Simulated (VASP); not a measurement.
# Be (P1) in VASP: relaxation of cell and atoms with PBE

Aim: the relaxation of cell and atoms of Be with PBE.

All numbers are computed with VASP 6.6.1; they aren't measurements. Logs are shortened: lines on timing, memory, paths and dates and some standing lists are left out, and cuts for length are marked.

## Step 1: The cell of the first run

The typed cell holds 4 atoms: a = 2.232 Å, b = 3.856 Å, c = 3.854 Å, α = 107.65°, β = 88.90°, γ = 91.37°.

## Step 2: Relaxation of cell and atoms, PBE

Contents of INCAR:

```
SYSTEM = Be
  ALGO = Fast
  EDIFF = 1E-7
  EDIFFG = -0.025
  ENCUT = 600
  GGA = PE
  IBRION = 2
  ISIF = 3
  ISMEAR = 0
  LASPH = .True.
  LCHARG = .False.
  LREAL = .False.
  LWAVE = .False.
  NELM = 60
  NSW = 80
  PREC = Accurate
  SIGMA = 0.2
```

Contents of KPOINTS:

```
k-points
0
Gamma
  10 6 6
  0 0 0
```

Contents of POSCAR:

```
Be
1.0
   -1.5750979308      0.0295776129     -1.5814851730
   -1.5769484485     -3.1124957978      1.6424909166
   -1.6345361064      3.1109282298      1.5817681228
Be
4
Direct
   -0.0379348861     -0.0068301428      0.0139329310
    0.5085988473      0.5040196735     -0.0112735959
    0.5372533534      0.0077098195      0.5102995462
   -0.0079173147      0.4951006498      0.4870411187
```

Potentials or basis: VASP PAW PBE potentials, release 64 (Be).

Started as:

```
$ cat potpaw_PBE.64/Be/POTCAR > POTCAR
$ mpirun -np 1 vasp_std > vasp.out
```

OUTCAR:

```text
SYSTEM = Be
   EDIFF = 1E-7
   EDIFFG = -0.025
   ENCUT = 600
   GGA = PE
   IBRION = 2
   ISIF = 3
   ISMEAR = 0
   LASPH = .True.
   LREAL = .False.
   NELM = 60
   NSW = 80
   PREC = Accurate

 ion  position               nearest neighbor table
   1  0.962  0.993  0.014-   2 2.10   3 2.10   3 2.19   4 2.22   2 2.25   2 2.27   3 2.31   2 2.32
                             3 2.32   4 2.34
   2  0.509  0.504  0.989-   1 2.10   4 2.19   3 2.22   4 2.23   4 2.23   1 2.25   4 2.26   1 2.27
                             1 2.32   3 2.33
   3  0.537  0.008  0.510-   1 2.10   4 2.14   1 2.19   2 2.22   4 2.22   4 2.28   4 2.29   1 2.31
                             1 2.32   2 2.33
   4  0.992  0.495  0.487-   3 2.14   2 2.19   3 2.22   1 2.22   2 2.23   2 2.23   2 2.26   3 2.28
                             3 2.29   1 2.34

  LATTYP: Found a triclinic cell.
 ALAT       =     3.8564456319
 B/A-ratio  =     1.1800418330
 C/A-ratio  =     0.5788339999
 COS(alpha) =     0.0040125906
 COS(beta)  =     0.0239050388
 COS(gamma) =     0.5906078121

  Lattice vectors:

 A1 = (   1.5769484485,   3.1124957978,  -1.6424909166)
 A2 = (   3.2114845549,   0.0015675680,  -3.2242590394)
 A3 = (  -1.5750979308,   0.0295776129,  -1.5814851730)

Analysis of symmetry for initial positions (statically):
=====================================================================
 Subroutine PRICEL returns:
 Original cell was already a primitive cell.

 Routine SETGRP: Setting up the symmetry group for a
 triclinic supercell.

 Subroutine GETGRP returns: Found  1 space group operations
 (whereof  1 operations were pure point group operations)
 out of a pool of  2 trial point group operations.

The static configuration has the point symmetry C_1 .

Analysis of symmetry for dynamics (positions and initial velocities):
=====================================================================
 Subroutine PRICEL returns:
 Original cell was already a primitive cell.

 Routine SETGRP: Setting up the symmetry group for a
 triclinic supercell.

 Subroutine GETGRP returns: Found  1 space group operations
 (whereof  1 operations were pure point group operations)
 out of a pool of  2 trial point group operations.

The dynamic configuration has the point symmetry C_1 .

 Subroutine INISYM returns: Found  1 space group operations
 (whereof  1 operations are pure point group operations),
 and found     1 'primitive' translations

----------------------------------------------------------------------------------------

                                     Primitive cell

  volume of cell :      31.6014

  direct lattice vectors                    reciprocal lattice vectors
    -1.575097931  0.029577613 -1.581485173    -0.317483427 -0.006023277 -0.316228489
    -1.576948449 -3.112495798  1.642490917    -0.157166238 -0.160639583  0.153527131
    -1.634536106  3.110928230  1.581768123    -0.154226912  0.160784207  0.156611081

  length of vectors
     2.232241851  3.856445632  3.853773881     0.448143351  0.272170685  0.272331659

  position of ions in fractional coordinates (direct lattice)
     0.962065114  0.993169857  0.013932931
     0.508598847  0.504019673  0.988726404
     0.537253353  0.007709820  0.510299546
     0.992082685  0.495100650  0.487041119

  ion indices of the primitive-cell ions
   primitive index   ion index
                 1           1
                 2           2
                 3           3
                 4           4

----------------------------------------------------------------------------------------

 KPOINTS: k-points

Automatic generation of k-mesh.
 Grid dimensions read from file:
 generate k-points for:   10    6    6

 Generating k-lattice:

  Cartesian coordinates                     Fractional coordinates (reciprocal lattice)
    -0.031748343 -0.000602328 -0.031622849     0.100000000  0.000000000  0.000000000
    -0.026194373 -0.026773264  0.025587855     0.000000000  0.166666667  0.000000000
    -0.025704485  0.026797368  0.026101847     0.000000000 -0.000000000  0.166666667

  Length of vectors
     0.044814335  0.045361781  0.045388610

  Shift w.r.t. Gamma in fractional coordinates (k-lattice)
     0.000000000  0.000000000  0.000000000

 Subroutine IBZKPT returns following result:
 ===========================================

 Found    184 irreducible k-points:

 Following reciprocal coordinates:
            Coordinates               Weight
  0.000000  0.000000  0.000000      1.000000
  0.100000  0.000000 -0.000000      2.000000
  0.200000  0.000000 -0.000000      2.000000
  0.300000  0.000000 -0.000000      2.000000
  0.400000  0.000000 -0.000000      2.000000
  0.500000  0.000000  0.000000      1.000000
[... 16 lines left out ...]
 -0.400000  0.333333  0.000000      2.000000
 -0.300000  0.333333  0.000000      2.000000
 [... further k-points ...]
   k-points           NKPTS =    184   k-points in BZ     NKDIM =    184   number of bands    NBANDS=      8
   number of dos      NEDOS =    301   number of ions     NIONS =      4
   total plane-waves  NPLWV =  18432
   dimension x,y,z NGX =    18 NGY =   32 NGZ =   32
   dimension x,y,z NGXF=    36 NGYF=   64 NGZF=   64
   ions per type =               4
   NGX,Y,Z   is equivalent  to a cutoff of  13.41, 13.79, 13.80 a.u.
   NGXF,Y,Z  is equivalent  to a cutoff of  26.81, 27.59, 27.61 a.u.
 SYSTEM =  Be
   PREC   = accura    normal or accurate (medium, high low for compatibility)
   ISTART =      0    job   : 0-new  1-cont  2-samecut
   ICHARG =      2    charge: 1-file 2-atom 10-const
   ISPIN  =      1    spin polarized calculation?
   LNONCOLLINEAR =      F non collinear calculations
   LSORBIT =      F    spin-orbit coupling
   LASPH  =      T    aspherical Exc in radial PAW
   ENCUT  =  600.0 eV  44.10 Ry    6.64 a.u.   4.46  7.70  7.70*2*pi/ulx,y,z
   NELM   =     60;   NELMIN=  2; NELMDL= -5     # of ELM steps
   EDIFF  = 0.1E-06   stopping-criterion for ELM
   LREAL  =      F    real-space projection
   EDIFFG = -.3E-01   stopping-criterion for IOM
   NSW    =     80    number of steps for IOM
   IBRION =      2    ionic relax: 0-MD 1-quasi-New 2-CG
   NFREE  =      1    steps in history (QN), initial steepest desc. (CG)
   ISIF   =      3    stress and relaxation
   ISYM   =      2    0-nonsym 1-usesym 2-fastsym
   POTIM  = 0.5000    time-step for ionic-motion
   TEBEG  =    0.0;   TEEND  =   0.0 temperature during run
   PSTRESS=    0.0 pullay stress
   NELECT =       8.0000    total number of electrons
   NUPDOWN=      -1.0000    fix difference up-down
   EMIN   =  10.00;   EMAX   =-10.00  energy-range for DOS
   EFERMI =   0.00;   METHOD = LEGACY
   ISMEAR =     0;   SIGMA  =   0.20  broadening in eV -4-tet -1-fermi 0-gaus
   EFERMI_NEDOS =   21; number of points for ismear=-14 and -15
   IALGO  =     68    algorithm
   IMIX   =      4    mixing-type and parameters
     AMIX     =   0.40;   BMIX     =  1.00
     AMIX_MAG =   1.60;   BMIX_MAG =  1.00
  volume/ion in A,a.u.               =       7.90        53.31
  Fermi-wavevector in a.u.,A,eV,Ry     =   1.035626  1.957049 14.592524  1.072520
  Thomas-Fermi vector in A             =   2.169978
   LORBIT       =      0    0 simple, 1 ext, 2 COOP (PROOUT), +10 PAW based schemes
   GGA     = PE    functional components
   LHFCALC =     F    Hartree Fock is set to
   AEXX    =    0.0000 exact exchange contribution
   IVDW    =     0    specifies the selected vdW correction
   LEPSILON=     F    determine dielectric tensor
   LRPA    =     F    only Hartree local field effects (RPA)
 conjugate gradient relaxation of ions
 non-spin polarized calculation
 RMM-DIIS sequential band-by-band and
 Gauss-broadening in eV      SIGMA  =   0.20
  energy-cutoff  :      600.00
  volume of cell :       31.60
 maximum number of plane-waves:      1069
 NGX is ok and might be reduce to    18

--------------------------------------- Ionic step        1  -------------------------------------------

 number of electron       8.0000000 magnetization

 Free energy of the ion-electron system (eV)
  ---------------------------------------------------
  ext. energy  EPLUGINS =         0.00000000
  ---------------------------------------------------
  free energy    TOTEN  =       -14.60392718 eV

  energy without entropy =      -14.59514383  energy(sigma->0) =      -14.59953550

------------------------ aborting loop because EDIFF is reached ----------------------------------------

  FORCE on cell =-STRESS in cart. coord.  units (eV):
  Direction    XX          YY          ZZ          XY          YZ          ZX
  --------------------------------------------------------------------------------------
  -------------------------------------------------------------------------------------
  Total        0.0292891      0.6401505     -0.1313619      0.8181128      0.8310578      0.6544856
  in kB        1.4849431     32.4553646     -6.6599946     41.4779759     42.1342852     33.1821449
  external PRESSURE =       9.0934377 kB  Pullay stress =       0.0000000 kB
[... 251 lines left out ...]
  energy  without entropy=      -14.7410437795  energy(sigma->0) =      -14.74386996

--------------------------------------- Ionic step        8  -------------------------------------------

 number of electron       8.0000000 magnetization

 Free energy of the ion-electron system (eV)
  ---------------------------------------------------
  ext. energy  EPLUGINS =         0.00000000
  ---------------------------------------------------
  free energy    TOTEN  =       -14.74705101 eV

  energy without entropy =      -14.74123856  energy(sigma->0) =      -14.74414479

 E-fermi :   7.4962     XC(G=0): -10.6169

 val. band max:        7.3799877784   @ k =   0.3000   0.3333   0.1667
 cond. band min:       7.5263613012   @ k =   0.5000   0.5000   0.5000
 fundamental gap:      0.1463735229
 Fermi energy:         7.4962107655

 k-point     1 :       0.0000    0.0000    0.0000
  band No.  band energies     occupation
      1      -4.3245      2.00000
      2       2.2572      2.00000
      3       2.2618      2.00000
      4       4.9503      2.00000
      5       7.5457      0.72619
      6       7.5546      0.67947
      7      11.4665      0.00000
      8      16.9881      0.00000
[... 243 lines left out ...]
 k-point    24 :      -0.3000    0.3333    0.0000
  band No.  band energies     occupation
      1      -1.4132      2.00000
      2       1.3746      2.00000
      3       5.0337      2.00000
      4       5.5896      2.00000
      5       8.3763      0.00000
      6       8.4938      0.00000
      7      13.0675      0.00000
      8      14.6148      0.00000

 [... further k-points ...]

------------------------ aborting loop because EDIFF is reached ----------------------------------------

  FORCE on cell =-STRESS in cart. coord.  units (eV):
  Direction    XX          YY          ZZ          XY          YZ          ZX
  --------------------------------------------------------------------------------------
  -------------------------------------------------------------------------------------
  Total       -0.0334827     -0.0257076     -0.0301077      0.0168969      0.0334272      0.0513236
  in kB       -1.6997923     -1.3050785     -1.5284565      0.8577931      1.6969747      2.6055116
  external PRESSURE =      -1.5111091 kB  Pullay stress =       0.0000000 kB
[... 19 lines left out ...]
  FREE ENERGIE OF THE ION-ELECTRON SYSTEM (eV)
  ---------------------------------------------------
  free  energy   TOTEN  =       -14.7470510088 eV

  energy  without entropy=      -14.7412385631  energy(sigma->0) =      -14.74414479

 reached required accuracy - stopping structural energy minimisation
```

It took 2.8 min on 1 thread of Intel Xeon 8481C, shared host; peak memory 0.18 GiB.

What came out:

- Free energy: -14.7471 eV
- Relaxed volume: 7.89 Å³/atom
- Relaxed cell: a = 2.239 Å, b = 3.864 Å, c = 3.863 Å, α = 109.21°, β = 89.95°, γ = 90.05°
- Space group after relaxing (to 0.1 Å): Fm-3m (No. 225)
- Energy gained by relaxing: 35.8 meV/atom
- Ionic steps: 8
- Pressure after relaxing: -0.2 GPa
- Largest force after relaxing: 0.024 eV/Å
- Band gap on the k mesh: zero (bands 4 and 5 overlap by 0.95 eV)

Forces in eV/Å, atoms in the order of the input:
```
Be   0.007 -0.022  0.001
Be  -0.007  0.017 -0.005
Be  -0.005  0.001 -0.002
Be   0.005  0.004  0.006
```

Stress tensor (GPa, compression positive):
```
-0.17  0.09  0.26
 0.09 -0.13  0.17
 0.26  0.17 -0.15
```

The path:
```
step  energy change (eV)  largest force (eV/Å)  pressure (GPa)  volume (Å³)
   1              0.0000                1.0746            0.91        31.60
   2             -0.1082                0.4534           -0.82        31.80
   3             -0.1219                0.3334           -1.22        31.89
   4             -0.1221                0.3242           -1.25        31.90
   5             -0.1372                0.1569           -0.30        31.61
   6             -0.1405                0.1300            0.47        31.40
   7             -0.1428                0.0538            0.07        31.50
   8             -0.1431                0.0235           -0.15        31.56
```

Final structure:
```xyz
4
Lattice="-1.5834 0.0010 -1.5832 -1.5813 -3.1498 1.5841 -1.5833 3.1490 1.5803" Properties=species:S:1:pos:R:3 pbc="T T T"
Be   -1.5822   -3.1474    1.5842
Be   -3.1646    1.5728    1.5808
Be   -1.5833    1.5754   -0.0010
Be   -1.5825   -0.0014    1.5814
```

The gap in the log of VASP goes by the Fermi energy; the results here count the filled bands.